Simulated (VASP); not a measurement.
# InGaN2 (R-3m) in VASP: further runs

InGaN2 is run at these levels: PBE; tasks: single point.

Everything below comes from runs of VASP 6.6.1. Logs are shortened: lines on timing, memory, paths and dates and some standing lists are left out, and cuts for length are marked.

### Step 1. The cell of the first run

The structure is trigonal, space group R-3m (No. 166). Conventional cell: a = 4.523 Å, b = 4.523 Å, c = 12.703 Å, α = 90.00°, β = 90.00°, γ = 120.00°. In (site symmetry -3m) has 6 N at 2.63 Å and 6 Ga at 3.36 Å within 3.5 Å. Within 3.2 Å of Ga (site symmetry -3m) lie 8 N at 2.42 to 3.18 Å. Within 3.2 Å of N (site symmetry 3m) lie 4 Ga at 2.42 to 3.18 Å and 3 In at 2.63 Å and 3 N at 2.68 Å.

The cell was generated, and may not be a known phase.

### Step 2. Single point, PBE

File INCAR:

```
PREC     = Accurate       # precision mode
ENCUT    = 600            # plane-wave cutoff, eV
EDIFF    = 1E-6           # SCF threshold, eV
ISMEAR   = 0              # smearing method
SIGMA    = 0.1            # smearing width, eV
LREAL    = F              # projectors in reciprocal space
LASPH    = T              # aspherical terms in the spheres
NELM     = 120            # most SCF steps
ALGO     = Normal         # electronic algorithm
ISIF     = 2              # what is computed and relaxed
LWAVE    = F              # write WAVECAR
LCHARG   = T              # write CHGCAR
GGA      = PE             # functional
LELF     = T              # ELF
LVHAR    = T            
NBANDS   = 26             # bands
GGA_COMPAT= F
```

File KPOINTS:

```
Automatic mesh
0
Gamma
  6 6 6
```

File POSCAR:

```
InGaN2
1.0
    2.2617478400      1.3058207300      4.2342773600
   -2.2617478400      1.3058207300      4.2342773600
    0.0000000000     -2.6116414500      4.2342773600
In Ga N
1 1 2
Direct
    0.5000000000      0.5000000000      0.5000000000
    0.0000000000      0.0000000000      0.0000000000
    0.8095222700      0.8095222700      0.8095222700
    0.1904777300      0.1904777300      0.1904777300
```

Potentials or basis: VASP PAW PBE potentials, release 64 (In_d, Ga_d, N).

Started as:

```
cat potpaw_PBE.64/In_d/POTCAR potpaw_PBE.64/Ga_d/POTCAR potpaw_PBE.64/N/POTCAR > POTCAR
mpirun -np 1 vasp_std > vasp.out
```

OUTCAR:

```text
PREC = Accurate
   ENCUT = 600
   EDIFF = 1E-6
   ISMEAR = 0
   LREAL = F
   LASPH = T
   NELM = 120
   ISIF = 2
   GGA = PE

 ion  position               nearest neighbor table
   1  0.500  0.500  0.500-   4 2.63   4 2.63   3 2.63   3 2.63   4 2.63   3 2.63   2 3.36   2 3.36
                             2 3.36   2 3.36   2 3.36   2 3.36
   2  0.000  0.000  0.000-   1 3.36   1 3.36   1 3.36   1 3.36   1 3.36   1 3.36
   3  0.810  0.810  0.810-   1 2.63   1 2.63   1 2.63
   4  0.190  0.190  0.190-   1 2.63   1 2.63   1 2.63

  LATTYP: Found a trigonal (rhomboedric) cell.
 ALAT       =     4.9749146558
 COS(alpha) =     0.5866222513

  Lattice vectors:

 A1 = (   2.2617478400,   1.3058207300,   4.2342773600)
 A2 = (  -2.2617478400,   1.3058207300,   4.2342773600)
 A3 = (   0.0000000000,  -2.6116414500,   4.2342773600)

Analysis of symmetry for initial positions (statically):
=====================================================================
 Subroutine PRICEL returns:
 Original cell was already a primitive cell.

 Routine SETGRP: Setting up the symmetry group for a
 trigonal (rhombohedral) supercell.

 Subroutine GETGRP returns: Found 12 space group operations
 (whereof 12 operations were pure point group operations)
 out of a pool of 12 trial point group operations.

The static configuration has the point symmetry D_3d.

Analysis of symmetry for dynamics (positions and initial velocities):
=====================================================================
 Subroutine PRICEL returns:
 Original cell was already a primitive cell.

 Routine SETGRP: Setting up the symmetry group for a
 trigonal (rhombohedral) supercell.

 Subroutine GETGRP returns: Found 12 space group operations
 (whereof 12 operations were pure point group operations)
 out of a pool of 12 trial point group operations.

The dynamic configuration has the point symmetry D_3d.

 Subroutine INISYM returns: Found 12 space group operations
 (whereof 12 operations are pure point group operations),
 and found     1 'primitive' translations

----------------------------------------------------------------------------------------

                                     Primitive cell

  volume of cell :      75.0340

  direct lattice vectors                    reciprocal lattice vectors
     2.261747840  1.305820730  4.234277360     0.221067968  0.127633651  0.078722602
    -2.261747840  1.305820730  4.234277360    -0.221067968  0.127633651  0.078722602
     0.000000000 -2.611641450  4.234277360     0.000000000 -0.255267302  0.078722603

  length of vectors
     4.974914656  4.974914656  4.974914655     0.267130387  0.267130387  0.267130387

  position of ions in fractional coordinates (direct lattice)
     0.500000000  0.500000000  0.500000000
     0.000000000  0.000000000  0.000000000
     0.809522270  0.809522270  0.809522270
     0.190477730  0.190477730  0.190477730

  ion indices of the primitive-cell ions
   primitive index   ion index
                 1           1
                 2           2
                 3           3
                 4           4

----------------------------------------------------------------------------------------

 KPOINTS: Automatic mesh

Automatic generation of k-mesh.
 Grid dimensions read from file:
 generate k-points for:    6    6    6

 Generating k-lattice:

  Cartesian coordinates                     Fractional coordinates (reciprocal lattice)
     0.036844661  0.021272275  0.013120434     0.166666667  0.000000000 -0.000000000
    -0.036844661  0.021272275  0.013120434     0.000000000  0.166666667 -0.000000000
     0.000000000 -0.042544550  0.013120434    -0.000000000 -0.000000000  0.166666667

  Length of vectors
     0.044521731  0.044521731  0.044521731

  Shift w.r.t. Gamma in fractional coordinates (k-lattice)
     0.000000000  0.000000000  0.000000000

 Subroutine IBZKPT returns following result:
 ===========================================

 Found     32 irreducible k-points:

 Following reciprocal coordinates:
            Coordinates               Weight
  0.000000  0.000000  0.000000      1.000000
  0.166667 -0.000000  0.000000      6.000000
  0.333333 -0.000000  0.000000      6.000000
  0.500000  0.000000  0.000000      3.000000
  0.166667  0.166667 -0.000000      6.000000
  0.333333  0.166667  0.000000     12.000000
[... 16 lines left out ...]
  0.500000  0.500000  0.166667      6.000000
 -0.333333  0.500000  0.166667     12.000000
 [... further k-points ...]
   k-points           NKPTS =     32   k-points in BZ     NKDIM =     32   number of bands    NBANDS=     26
   number of dos      NEDOS =    301   number of ions     NIONS =      4
   total plane-waves  NPLWV =  64000
   dimension x,y,z NGX =    40 NGY =   40 NGZ =   40
   dimension x,y,z NGXF=    80 NGYF=   80 NGZF=   80
   ions per type =               1   1   2
   NGX,Y,Z   is equivalent  to a cutoff of  13.37, 13.37, 13.37 a.u.
[... 58 lines left out ...]
 Fermi energy:         3.7088283676

 k-point     1 :       0.0000    0.0000    0.0000
  band No.  band energies     occupation
      1     -11.1765      2.00000
      2     -10.9946      2.00000
      3     -10.9946      2.00000
      4     -10.8966      2.00000
      5     -10.8966      2.00000
      6     -10.7041      2.00000
[... 18 lines left out ...]
     25      12.0521      0.00000
     26      12.1458      0.00000

 k-point     2 :       0.1667   -0.0000    0.0000
  band No.  band energies     occupation
      1     -11.1089      2.00000
      2     -10.9914      2.00000
      3     -10.9895      2.00000
      4     -10.8947      2.00000
      5     -10.8913      2.00000
      6     -10.6951      2.00000
[... 18 lines left out ...]
     25      11.4921      0.00000
     26      11.7926      0.00000

 k-point     3 :       0.3333   -0.0000    0.0000
  band No.  band energies     occupation
      1     -10.9986      2.00000
      2     -10.9791      2.00000
      3     -10.9775      2.00000
      4     -10.8845      2.00000
      5     -10.8800      2.00000
      6     -10.6965      2.00000
[... 18 lines left out ...]
     25      11.0744      0.00000
     26      11.1016      0.00000

 k-point     4 :       0.5000    0.0000    0.0000
  band No.  band energies     occupation
      1     -10.9866      2.00000
      2     -10.9739      2.00000
      3     -10.9395      2.00000
      4     -10.8739      2.00000
      5     -10.8688      2.00000
      6     -10.7308      2.00000
[... 18 lines left out ...]
     25      10.7365      0.00000
     26      11.0088      0.00000

 k-point     5 :       0.1667    0.1667   -0.0000
  band No.  band energies     occupation
      1     -11.1019      2.00000
      2     -10.9913      2.00000
      3     -10.9889      2.00000
      4     -10.8937      2.00000
      5     -10.8890      2.00000
      6     -10.7013      2.00000
[... 18 lines left out ...]
     25      12.1788      0.00000
     26      12.4607      0.00000

 k-point     6 :       0.3333    0.1667    0.0000
  band No.  band energies     occupation
      1     -11.0219      2.00000
      2     -10.9847      2.00000
      3     -10.9790      2.00000
      4     -10.8877      2.00000
      5     -10.8798      2.00000
      6     -10.6900      2.00000
[... 427 lines left out ...]
 k-point    21 :      -0.3333    0.3333    0.1667
  band No.  band energies     occupation
      1     -10.9876      2.00000
      2     -10.9816      2.00000
      3     -10.9454      2.00000
      4     -10.8900      2.00000
      5     -10.8786      2.00000
      6     -10.6844      2.00000
[... 18 lines left out ...]
     25      11.8179      0.00000
     26      12.2095      0.00000

 k-point    22 :      -0.1667    0.3333    0.1667
  band No.  band energies     occupation
      1     -10.9969      2.00000
      2     -10.9824      2.00000
      3     -10.9630      2.00000
      4     -10.8873      2.00000
      5     -10.8819      2.00000
      6     -10.6462      2.00000
[... 18 lines left out ...]
     25      11.5175      0.00000
     26      12.5812      0.00000

 k-point    23 :       0.5000    0.5000    0.1667
  band No.  band energies     occupation
      1     -11.0118      2.00000
      2     -10.9822      2.00000
      3     -10.9549      2.00000
      4     -10.8852      2.00000
      5     -10.8770      2.00000
      6     -10.7090      2.00000
[... 18 lines left out ...]
     25      11.4857      0.00000
     26      12.0682      0.00000

 k-point    24 :      -0.3333    0.5000    0.1667
  band No.  band energies     occupation
      1     -11.0023      2.00000
      2     -10.9821      2.00000
      3     -10.9525      2.00000
      4     -10.8892      2.00000
      5     -10.8806      2.00000
      6     -10.6661      2.00000
[... 18 lines left out ...]
     25      12.4552      0.00000
     26      12.6856      0.00000

 [... further k-points ...]

------------------------ aborting loop because EDIFF is reached ----------------------------------------

  FORCE on cell =-STRESS in cart. coord.  units (eV):
  Direction    XX          YY          ZZ          XY          YZ          ZX
  --------------------------------------------------------------------------------------
  -------------------------------------------------------------------------------------
  Total       -6.0183086     -6.0183087     -7.0943511      0.0000000     -0.0000000     -0.0000000
  in kB     -128.5069876   -128.5069881   -151.4833727      0.0000000     -0.0000001     -0.0000000
  external PRESSURE =    -136.1657828 kB  Pullay stress =       0.0000000 kB

 VOLUME and BASIS-vectors are now :
 -----------------------------------------------------------------------------
  energy-cutoff  :      600.00
  volume of cell :       75.03
      direct lattice vectors                 reciprocal lattice vectors
     2.261747840  1.305820730  4.234277360     0.221067968  0.127633651  0.078722602
    -2.261747840  1.305820730  4.234277360    -0.221067968  0.127633651  0.078722602
     0.000000000 -2.611641450  4.234277360     0.000000000 -0.255267302  0.078722603

 POSITION                                       TOTAL-FORCE (eV/Angst)
 -----------------------------------------------------------------------------------
      0.00000      0.00000      6.35142         0.000000      0.000000      0.000000
      0.00000      0.00000      0.00000         0.000000      0.000000      0.000000
      0.00000      0.00000     10.28323         0.000000      0.000000      1.007753
      0.00000      0.00000      2.41961         0.000000     -0.000000     -1.007753
 -----------------------------------------------------------------------------------
    total drift:                                0.000000      0.000000      0.000000

  FREE ENERGIE OF THE ION-ELECTRON SYSTEM (eV)
  ---------------------------------------------------
  free  energy   TOTEN  =       -15.4671465402 eV

  energy  without entropy=      -15.4409461669  energy(sigma->0) =      -15.45404635
```

Wall time 5.5 min (1 thread of Intel Xeon 8259CL, shared host); peak memory 0.25 GiB.

Results:

* Free energy: -15.4671 eV
* Pressure: -13.6 GPa
* Largest force: 1.008 eV/Å
* Band gap on the k mesh: zero (bands 18 and 19 overlap by 1.56 eV)

Forces in eV/Å, atoms in the order of the input:
```
In   0.000  0.000  0.000
Ga   0.000  0.000  0.000
N    0.000  0.000  1.008
N    0.000  0.000 -1.008
```

Stress tensor (GPa, compression positive):
```
-12.85   0.00   0.00
  0.00 -12.85   0.00
  0.00   0.00 -15.15
```

Caveat: the cell stands under tension; spin-orbit coupling is left out, which moves the levels of the heavy elements; forces of over 1 eV/Å act on the atoms, so gaps and moduli don't describe the material at rest.

### Step 3. Single point, PBE, collinear spin, ferromagnetic start

This run uses another cell than the first one, of 15.45 Å³/atom.

File INCAR:

```
PREC = Accurate ; ENCUT = 600
EDIFF = 1E-6 ; ISMEAR = 0
SIGMA = 0.1 ; LREAL = False
LASPH = True ; NELM = 200
ALGO = Normal ; ISIF = 2
LWAVE = False ; LCHARG = False
ISPIN = 2 ; MAGMOM = 0 0 1 1
LORBIT = 11 ; GGA = PE
NBANDS = 30 ; GGA_COMPAT = False
```

KPOINTS is that of step 2.

File POSCAR:

```
InGaN2
1.0
    1.7643823883      1.0186666491      5.7320376355
   -1.7643823883      1.0186666491      5.7320376355
    0.0000000000     -2.0373332914      5.7320376367
In Ga N
1 1 2
Direct
    0.5000000000      0.5000000000      0.5000000000
    0.0000000000      0.0000000000      0.0000000000
    0.8972045878      0.8972045878      0.8972045878
    0.1027954122      0.1027954122      0.1027954122
```

Potentials or basis: VASP PAW PBE potentials, release 64 (In_d, Ga_d, N).

Started as:

```
cat potpaw_PBE.64/In_d/POTCAR potpaw_PBE.64/Ga_d/POTCAR potpaw_PBE.64/N/POTCAR > POTCAR
mpirun -np 1 vasp_std > vasp.out
```

Wall time 21 min (1 thread of Intel Xeon 8259CL, shared host); peak memory 0.48 GiB.

It converged, with:

| Item | Value |
| --- | --- |
| Free energy | -20.7555 eV |
| Pressure | -0.1 GPa |
| Largest force | 0.042 eV/Å |
| Band gap on the k mesh | zero (filled and empty bands overlap) |
| Net moment | 0.00 μB per cell |
| Valence electrons inside the program's atomic spheres | In 11.28; Ga 11.90; N 3.64 |

Forces in eV/Å, atoms in the order of the input:
```
In   0.000  0.000  0.000
Ga   0.000  0.000  0.000
N    0.000  0.000  0.042
N    0.000  0.000 -0.042
```

Levels at points of the mesh, in eV from the Fermi level:
Spin up:
```tsv
k point	band 15	band 16	band 17	band 18	band 19	band 20	band 21	band 22
(0.00, 0.00, 0.00)	-1.18	-1.18	-0.39	-0.25	-0.25	4.32	5.42	8.02
(0.50, 0.00, 0.00)	-2.70	-2.06	-1.89	-0.87	0.74	2.81	5.07	6.61
(0.50, 0.50, 0.00)	-3.34	-3.11	-2.54	-0.08	1.92	3.56	5.43	5.83
(0.50, 0.50, 0.50)	-0.79	-0.79	-0.67	-0.67	2.25	2.79	5.22	8.26
```
Spin down:
| k point | band 16 | band 17 | band 18 | band 19 | band 20 | band 21 |
| --- | --- | --- | --- | --- | --- | --- |
| (0.00, 0.00, 0.00) | -1.18 | -0.39 | -0.25 | -0.25 | 4.32 | 5.42 |
| (0.50, 0.00, 0.00) | -2.06 | -1.89 | -0.87 | 0.74 | 2.81 | 5.07 |
| (0.50, 0.50, 0.00) | -3.11 | -2.54 | -0.08 | 1.92 | 3.56 | 5.43 |
| (0.50, 0.50, 0.50) | -0.79 | -0.67 | -0.67 | 2.25 | 2.79 | 5.22 |

Caveat: semilocal functionals underestimate gaps, and a narrow one can read as zero; spin-orbit coupling is left out, which moves the levels of the heavy elements.

### Step 4. Single point, PBE, collinear spin, ferromagnetic start

File INCAR:

```
PREC = Accurate
ENCUT = 600
EDIFF = 1E-6
ISMEAR = 0
SIGMA = 0.1
LREAL = F
LASPH = T
NELM = 200
ALGO = Normal
ISIF = 2
LWAVE = F
LCHARG = F
ISPIN = 2
MAGMOM = 0 0 1 1
LORBIT = 11
GGA = PE
NBANDS = 30
GGA_COMPAT = F
```

KPOINTS is that of step 3.

File POSCAR:

```
InGaN2
1.0
    2.2617478400      1.3058207300      4.2342773600
   -2.2617478400      1.3058207300      4.2342773600
    0.0000000000     -2.6116414500      4.2342773600
In Ga N
1 1 2
Direct
    0.5000000000      0.5000000000      0.5000000000
    0.0000000000      0.0000000000      0.0000000000
    0.8095222700      0.8095222700      0.8095222700
    0.1904777300      0.1904777300      0.1904777300
```

Started as:

```
cat potpaw_PBE.64/In_d/POTCAR potpaw_PBE.64/Ga_d/POTCAR potpaw_PBE.64/N/POTCAR > POTCAR
mpirun -np 1 vasp_std > vasp.out
```

Run time: 8.8 min. Hardware: 1 thread of Intel Xeon 8259CL, shared host; peak memory 0.34 GiB.

Results (log left out):

```yaml
Free_energy: -15.4840 eV
Pressure: -13.6 GPa
Largest_force: 0.937 eV/Å
Net_moment: 0.70 μB per cell
Site_moments: In -0.03; Ga +0.02; N +0.25 μB
Valence_electrons_inside_the_program's_atomic_spheres: In 11.11; Ga 11.32; N 3.37
```

Forces in eV/Å, atoms in the order of the input:
```
In   0.000  0.000  0.000
Ga   0.000  0.000  0.000
N    0.000  0.000  0.937
N    0.000  0.000 -0.937
```

Stress tensor (GPa, compression positive):
```
-12.28   0.00   0.00
  0.00 -12.28   0.00
  0.00   0.00 -16.32
```

Levels at points of the mesh, in eV from the Fermi level:
Spin up:
| k point | band 14 | band 15 | band 16 | band 17 | band 18 | band 19 | band 20 | band 21 | band 22 | band 23 |
| --- | --- | --- | --- | --- | --- | --- | --- | --- | --- | --- |
| (0.00, 0.00, 0.00) | -3.05 | -2.30 | -2.30 | -1.23 | -1.23 | -1.19 | -0.08 | 2.89 | 2.89 | 3.68 |
| (0.50, 0.00, 0.00) | -4.57 | -3.50 | -2.69 | -0.64 | -0.29 | 0.12 | 1.31 | 2.65 | 2.96 | 3.95 |
| (0.50, 0.50, 0.00) | -4.06 | -3.90 | -2.88 | -0.66 | 0.26 | 0.60 | 0.64 | 1.45 | 3.70 | 5.21 |
| (0.50, 0.50, 0.50) | -2.47 | -2.47 | -2.22 | -1.37 | -1.37 | -0.52 | 1.25 | 4.19 | 4.19 | 4.54 |
Spin down:
| k point | band 15 | band 16 | band 17 | band 18 | band 19 | band 20 | band 21 | band 22 |
| --- | --- | --- | --- | --- | --- | --- | --- | --- |
| (0.00, 0.00, 0.00) | -1.83 | -1.83 | -0.93 | -0.80 | -0.80 | -0.02 | 2.96 | 2.96 |
| (0.50, 0.00, 0.00) | -3.11 | -2.45 | -0.27 | 0.15 | 0.67 | 1.71 | 2.72 | 2.98 |
| (0.50, 0.50, 0.00) | -3.56 | -2.68 | -0.22 | 0.84 | 0.85 | 0.89 | 1.82 | 3.87 |
| (0.50, 0.50, 0.50) | -2.03 | -2.03 | -0.94 | -0.94 | -0.25 | 1.56 | 4.29 | 4.29 |

Caveat: the cell stands under tension; a moment this small can come from the mesh or the smearing; spin-orbit coupling is left out, which moves the levels of the heavy elements.

### Step 5. The runs side by side

| spin | cell | gap on the mesh (eV) | pressure (GPa) | moment (μB) | largest force (eV/Å) |
| --- | --- | --- | --- | --- | --- |
| off | a = 4.975 Å, angles 54.1°, 4 atoms, atomic positions A | none | -13.6 | - | 1.01 |
| collinear, ferromagnetic start | a = 6.083 Å, angles 33.7°, 4 atoms, atomic positions B | none | -0.1 | 0.00 | 0.04 |
| collinear, ferromagnetic start | a = 4.975 Å, angles 54.1°, 4 atoms, atomic positions A | none | -13.6 | 0.70 | 0.94 |

Alike in all rows: task single point; level PBE; potentials or basis VASP PAW PBE potentials, release 64 (In_d, Ga_d, N); k mesh 6 × 6 × 6; cutoff (eV) 600; smearing gaussian 0.1 eV.

Caveats: spin-orbit coupling is left out, which moves the levels of the heavy elements; the cell stands under tension (at least some runs); forces of over 1 eV/Å act on the atoms, so gaps and moduli don't describe the material at rest (at least some runs); semilocal functionals underestimate gaps, and a narrow one can read as zero (at least some runs); a moment this small can come from the mesh or the smearing (at least some runs).

Total energies depend on the potentials used, so only differences within one code and one set of settings carry meaning.
